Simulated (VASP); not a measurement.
# BP (F-43m) in VASP: a series of runs

BP is run at these levels: PBE; tasks: relaxation of cell and atoms, single point.

Everything below comes from runs of VASP 6.6.1. Logs are shortened: lines on timing, memory, paths and dates and some standing lists are left out, and cuts for length are marked.

## 1. The cell of the first run

The structure is cubic, space group F-43m (No. 216). Conventional cell: a = 4.520 Å, b = 4.520 Å, c = 4.520 Å, α = 90.00°, β = 90.00°, γ = 90.00°. B (site symmetry -43m) has 4 P at 1.96 Å within 2.6 Å. Within 2.6 Å of P (site symmetry -43m) lie 4 B at 1.96 Å.

## 2. Relaxation of cell and atoms, PBE

The input, INCAR:

```
PREC = Accurate
ENCUT = 500
EDIFF = 1E-7
ISMEAR = 0
SIGMA = 0.02
LREAL = False
LASPH = True
NELM = 120
ALGO = Normal
ISIF = 3
LWAVE = False
LCHARG = False
GGA = PE
IBRION = 2
NSW = 100
EDIFFG = -0.002
GGA_COMPAT = False
NELMIN = 4
```

The input, KPOINTS:

```
regular mesh
0
Gamma
  10 10 10
```

The input, POSCAR:

```
BP
1.0
    0.0000000000      2.2600000000      2.2600000000
    2.2600000000      0.0000000000      2.2600000000
    2.2600000000      2.2600000000      0.0000000000
B P
1 1
Direct
    0.0000000000      0.0000000000      0.0000000000
    0.2500000000      0.2500000000      0.2500000000
```

Potentials or basis: VASP PAW PBE potentials, release 64 (B, P).

Started as:

```bash
$ cat potpaw_PBE.64/B/POTCAR potpaw_PBE.64/P/POTCAR > POTCAR
$ mpirun -np 1 vasp_std > vasp.out
```

OUTCAR:

```text
PREC = Accurate
   ENCUT = 500
   EDIFF = 1E-7
   ISMEAR = 0
   LREAL = False
   LASPH = True
   NELM = 120
   ISIF = 3
   GGA = PE
   IBRION = 2
   NSW = 100
   EDIFFG = -0.002
   NELMIN = 4

 ion  position               nearest neighbor table
   1  0.000  0.000  0.000-   2 1.96   2 1.96   2 1.96   2 1.96
   2  0.250  0.250  0.250-   1 1.96   1 1.96   1 1.96   1 1.96

  LATTYP: Found a face centered cubic cell.
 ALAT       =     4.5200000000

  Lattice vectors:

 A1 = (   0.0000000000,   2.2600000000,   2.2600000000)
 A2 = (   2.2600000000,   0.0000000000,   2.2600000000)
 A3 = (   2.2600000000,   2.2600000000,   0.0000000000)

Analysis of symmetry for initial positions (statically):
=====================================================================
 Subroutine PRICEL returns:
 Original cell was already a primitive cell.

 Routine SETGRP: Setting up the symmetry group for a
 face centered cubic supercell.

 Subroutine GETGRP returns: Found 24 space group operations
 (whereof 24 operations were pure point group operations)
 out of a pool of 48 trial point group operations.

The static configuration has the point symmetry T_d .

Analysis of symmetry for dynamics (positions and initial velocities):
=====================================================================
 Subroutine PRICEL returns:
 Original cell was already a primitive cell.

 Routine SETGRP: Setting up the symmetry group for a
 face centered cubic supercell.

 Subroutine GETGRP returns: Found 24 space group operations
 (whereof 24 operations were pure point group operations)
 out of a pool of 48 trial point group operations.

The dynamic configuration has the point symmetry T_d .

 Subroutine INISYM returns: Found 24 space group operations
 (whereof 24 operations are pure point group operations),
 and found     1 'primitive' translations

----------------------------------------------------------------------------------------

                                     Primitive cell

  volume of cell :      23.0864

  direct lattice vectors                    reciprocal lattice vectors
     0.000000000  2.260000000  2.260000000    -0.221238938  0.221238938  0.221238938
     2.260000000  0.000000000  2.260000000     0.221238938 -0.221238938  0.221238938
     2.260000000  2.260000000  0.000000000     0.221238938  0.221238938 -0.221238938

  length of vectors
     3.196122651  3.196122651  3.196122651     0.383197081  0.383197081  0.383197081

  position of ions in fractional coordinates (direct lattice)
     0.000000000  0.000000000  0.000000000
     0.250000000  0.250000000  0.250000000

  ion indices of the primitive-cell ions
   primitive index   ion index
                 1           1
                 2           2

----------------------------------------------------------------------------------------

 KPOINTS: regular mesh

Automatic generation of k-mesh.
 Grid dimensions read from file:
 generate k-points for:   10   10   10

 Generating k-lattice:

  Cartesian coordinates                     Fractional coordinates (reciprocal lattice)
    -0.022123894  0.022123894  0.022123894     0.100000000  0.000000000  0.000000000
     0.022123894 -0.022123894  0.022123894     0.000000000  0.100000000  0.000000000
     0.022123894  0.022123894 -0.022123894     0.000000000  0.000000000  0.100000000

  Length of vectors
     0.038319708  0.038319708  0.038319708

  Shift w.r.t. Gamma in fractional coordinates (k-lattice)
     0.000000000  0.000000000  0.000000000

 Subroutine IBZKPT returns following result:
 ===========================================

 Found     47 irreducible k-points:

 Following reciprocal coordinates:
            Coordinates               Weight
  0.000000  0.000000  0.000000      1.000000
  0.100000  0.000000  0.000000      8.000000
  0.200000  0.000000  0.000000      8.000000
  0.300000  0.000000  0.000000      8.000000
  0.400000  0.000000  0.000000      8.000000
  0.500000  0.000000  0.000000      4.000000
[... 16 lines left out ...]
  0.300000  0.300000  0.000000      6.000000
  0.400000  0.300000  0.000000     24.000000
 [... further k-points ...]
   k-points           NKPTS =     47   k-points in BZ     NKDIM =     47   number of bands    NBANDS=      8
   number of dos      NEDOS =    301   number of ions     NIONS =      2
   total plane-waves  NPLWV =  13824
   dimension x,y,z NGX =    24 NGY =   24 NGZ =   24
   dimension x,y,z NGXF=    48 NGYF=   48 NGZF=   48
   ions per type =               1   1
   NGX,Y,Z   is equivalent  to a cutoff of  12.48, 12.48, 12.48 a.u.
   NGXF,Y,Z  is equivalent  to a cutoff of  24.97, 24.97, 24.97 a.u.
 SYSTEM =  unknown system
   PREC   = accura    normal or accurate (medium, high low for compatibility)
   ISTART =      0    job   : 0-new  1-cont  2-samecut
   ICHARG =      2    charge: 1-file 2-atom 10-const
   ISPIN  =      1    spin polarized calculation?
   LNONCOLLINEAR =      F non collinear calculations
   LSORBIT =      F    spin-orbit coupling
   LASPH  =      T    aspherical Exc in radial PAW
   ENCUT  =  500.0 eV  36.75 Ry    6.06 a.u.   5.83  5.83  5.83*2*pi/ulx,y,z
   NELM   =    120;   NELMIN=  4; NELMDL= -5     # of ELM steps
   EDIFF  = 0.1E-06   stopping-criterion for ELM
   LREAL  =      F    real-space projection
   EDIFFG = -.2E-02   stopping-criterion for IOM
   NSW    =    100    number of steps for IOM
   IBRION =      2    ionic relax: 0-MD 1-quasi-New 2-CG
   NFREE  =      1    steps in history (QN), initial steepest desc. (CG)
   ISIF   =      3    stress and relaxation
   ISYM   =      2    0-nonsym 1-usesym 2-fastsym
   POTIM  = 0.5000    time-step for ionic-motion
   TEBEG  =    0.0;   TEEND  =   0.0 temperature during run
   PSTRESS=    0.0 pullay stress
   NELECT =       8.0000    total number of electrons
   NUPDOWN=      -1.0000    fix difference up-down
   EMIN   =  10.00;   EMAX   =-10.00  energy-range for DOS
   EFERMI =   0.00;   METHOD = LEGACY
   ISMEAR =     0;   SIGMA  =   0.02  broadening in eV -4-tet -1-fermi 0-gaus
   EFERMI_NEDOS =   21; number of points for ismear=-14 and -15
   IALGO  =     38    algorithm
   IMIX   =      4    mixing-type and parameters
     AMIX     =   0.40;   BMIX     =  1.00
     AMIX_MAG =   1.60;   BMIX_MAG =  1.00
  volume/ion in A,a.u.               =      11.54        77.90
  Fermi-wavevector in a.u.,A,eV,Ry     =   1.149881  2.172961 17.989994  1.322227
  Thomas-Fermi vector in A             =   2.286549
   LORBIT       =      0    0 simple, 1 ext, 2 COOP (PROOUT), +10 PAW based schemes
   GGA     = PE    functional components
   LHFCALC =     F    Hartree Fock is set to
   AEXX    =    0.0000 exact exchange contribution
   IVDW    =     0    specifies the selected vdW correction
   LEPSILON=     F    determine dielectric tensor
   LRPA    =     F    only Hartree local field effects (RPA)
 conjugate gradient relaxation of ions
 non-spin polarized calculation
 Gauss-broadening in eV      SIGMA  =   0.02
  energy-cutoff  :      500.00
  volume of cell :       23.09
 maximum number of plane-waves:       600
   NGX = 11   NGY = 11   NGZ = 11

--------------------------------------- Ionic step        1  -------------------------------------------

 number of electron       8.0000001 magnetization

 Free energy of the ion-electron system (eV)
  ---------------------------------------------------
  ext. energy  EPLUGINS =         0.00000000
  ---------------------------------------------------
  free energy    TOTEN  =       -12.92675184 eV

  energy without entropy =      -12.92675184  energy(sigma->0) =      -12.92675184

------------------------ aborting loop because EDIFF is reached ----------------------------------------

  FORCE on cell =-STRESS in cart. coord.  units (eV):
  Direction    XX          YY          ZZ          XY          YZ          ZX
  --------------------------------------------------------------------------------------
  -------------------------------------------------------------------------------------
  Total        0.4212910      0.4212910      0.4212910     -0.0000000     -0.0000000     -0.0000000
  in kB       29.2373102     29.2373102     29.2373102     -0.0000000     -0.0000000     -0.0000000
  external PRESSURE =      29.2373102 kB  Pullay stress =       0.0000000 kB
[... 57 lines left out ...]
  energy  without entropy=      -12.9284498507  energy(sigma->0) =      -12.92844985

--------------------------------------- Ionic step        3  -------------------------------------------

 number of electron       8.0000000 magnetization

 Free energy of the ion-electron system (eV)
  ---------------------------------------------------
  ext. energy  EPLUGINS =         0.00000000
  ---------------------------------------------------
  free energy    TOTEN  =       -12.93040265 eV

  energy without entropy =      -12.93040265  energy(sigma->0) =      -12.93040265

 E-fermi :   7.5150     XC(G=0): -10.8834

 val. band max:        7.3677260381   @ k =   0.0000   0.0000   0.0000
 cond. band min:       8.6144059670   @ k =   0.4000   0.4000   0.0000
 fundamental gap:      1.2466799289
 Fermi energy:         7.5150191316

 k-point     1 :       0.0000    0.0000    0.0000
  band No.  band energies     occupation
      1      -8.0436      2.00000
      2       7.3677      2.00000
      3       7.3677      2.00000
      4       7.3677      2.00000
      5      10.7601      0.00000
      6      10.7601      0.00000
      7      10.7601      0.00000
      8      14.6577      0.00000
[... 243 lines left out ...]
 k-point    24 :       0.4000    0.3000    0.0000
  band No.  band energies     occupation
      1      -5.1186      2.00000
      2       1.2194      2.00000
      3       3.3398      2.00000
      4       3.8697      2.00000
      5       9.1835      0.00000
      6      10.9924      0.00000
      7      16.8063      0.00000
      8      16.8203      0.00000

 [... further k-points ...]

------------------------ aborting loop because EDIFF is reached ----------------------------------------

  FORCE on cell =-STRESS in cart. coord.  units (eV):
  Direction    XX          YY          ZZ          XY          YZ          ZX
  --------------------------------------------------------------------------------------
  -------------------------------------------------------------------------------------
  Total        0.0007998      0.0007998      0.0007998      0.0000000      0.0000000     -0.0000000
  in kB        0.0545438      0.0545438      0.0545438      0.0000000      0.0000000     -0.0000000
  external PRESSURE =       0.0545438 kB  Pullay stress =       0.0000000 kB
[... 17 lines left out ...]
  FREE ENERGIE OF THE ION-ELECTRON SYSTEM (eV)
  ---------------------------------------------------
  free  energy   TOTEN  =       -12.9304026542 eV

  energy  without entropy=      -12.9304026542  energy(sigma->0) =      -12.93040265

 reached required accuracy - stopping structural energy minimisation
```

Run time: 8 s. Hardware: 1 thread of Intel Xeon 8481C, shared host; peak memory 0.13 GiB.

Results:

| Property | Result |
| --- | --- |
| Free energy | -12.9304 eV |
| Relaxed volume | 11.75 Å³/atom |
| Relaxed cell | a = 3.215 Å, b = 3.215 Å, c = 3.215 Å, α = 60.00°, β = 60.00°, γ = 60.00° |
| Space group after relaxing (to 0.1 Å) | F-43m (No. 216) |
| Energy gained by relaxing | 1.8 meV/atom |
| Ionic steps | 3 |
| Pressure after relaxing | 0.0 GPa |
| Band gap on the k mesh | 1.25 eV (least direct gap 3.39 eV) |

The path:
| step | energy change (eV) | largest force (eV/Å) | pressure (GPa) | volume (Å³) |
| --- | --- | --- | --- | --- |
| 1 | 0.0000 | 0.0000 | 2.92 | 23.09 |
| 2 | -0.0017 | 0.0000 | -2.03 | 23.80 |
| 3 | -0.0037 | 0.0000 | 0.01 | 23.49 |

Final structure:
```
B P
1.0
     0.00000    2.27319    2.27319
     2.27319    0.00000    2.27319
     2.27319    2.27319    0.00000
B P
1 1
Direct
  0.00000 0.00000 0.00000
  0.25000 0.25000 0.25000
```

Levels at points of the mesh, in eV from the valence-band top:
```
           k point  band 1  band 2  band 3  band 4  band 5  band 6  band 7  band 8
(0.00, 0.00, 0.00)  -15.41    0.00    0.00    0.00    3.39    3.39    3.39    7.29
(0.50, 0.00, 0.00)  -12.11   -8.99   -1.75   -1.75    3.75    4.71    4.71   10.11
(0.50, 0.50, 0.00)  -10.59   -8.55   -4.09   -4.09    1.34    1.66   12.07   12.07
```

A k mesh can miss the band edges.

## 3. Single point, PBE

This run uses another cell than the first one, of 11.76 Å³/atom.

The input, INCAR:

```
PREC     = Accurate       # precision mode
ENCUT    = 500            # plane-wave cutoff, eV
EDIFF    = 1E-6           # SCF threshold, eV
ISMEAR   = 0              # smearing method
SIGMA    = 0.02           # smearing width, eV
LREAL    = False          # projectors in reciprocal space
LASPH    = True           # aspherical terms in the spheres
NELM     = 120            # most SCF steps
ALGO     = Normal         # electronic algorithm
ISIF     = 2              # what is computed and relaxed
LWAVE    = False          # write WAVECAR
LCHARG   = False          # write CHGCAR
GGA      = PE             # functional
NBANDS   = 11             # bands
GGA_COMPAT= False
```

The input, KPOINTS:

```
Automatic mesh
0
Gamma
  10 10 10
```

The input, POSCAR:

```
BP
1.0
    0.0000000000      2.2740785098      2.2740785098
    2.2740785098      0.0000000000      2.2740785098
    2.2740785098      2.2740785098      0.0000000000
B P
1 1
Direct
    0.0000000000      0.0000000000      0.0000000000
    0.2500000000      0.2500000000      0.2500000000
```

Potentials or basis: VASP PAW PBE potentials, release 64 (B, P).

Started as:

```bash
$ cat potpaw_PBE.64/B/POTCAR potpaw_PBE.64/P/POTCAR > POTCAR
$ mpirun -np 1 vasp_std > vasp.out
```

Run time: 5.6 s. Hardware: 1 thread of Intel Xeon 8481C, shared host; peak memory 0.14 GiB.

It converged, with:

- Free energy: -12.9306 eV
- Pressure: -0.2 GPa
- Band gap on the k mesh: 1.25 eV (least direct gap 3.39 eV)

Levels at points of the mesh, in eV from the valence-band top:
```tsv
k point	band 2	band 3	band 4	band 5	band 6	band 7
(0.00, 0.00, 0.00)	0.00	0.00	0.00	3.39	3.39	3.39
(0.50, 0.00, 0.00)	-8.99	-1.75	-1.75	3.74	4.71	4.71
(0.50, 0.50, 0.00)	-8.55	-4.09	-4.09	1.35	1.67	12.06
```

A k mesh can miss the band edges.
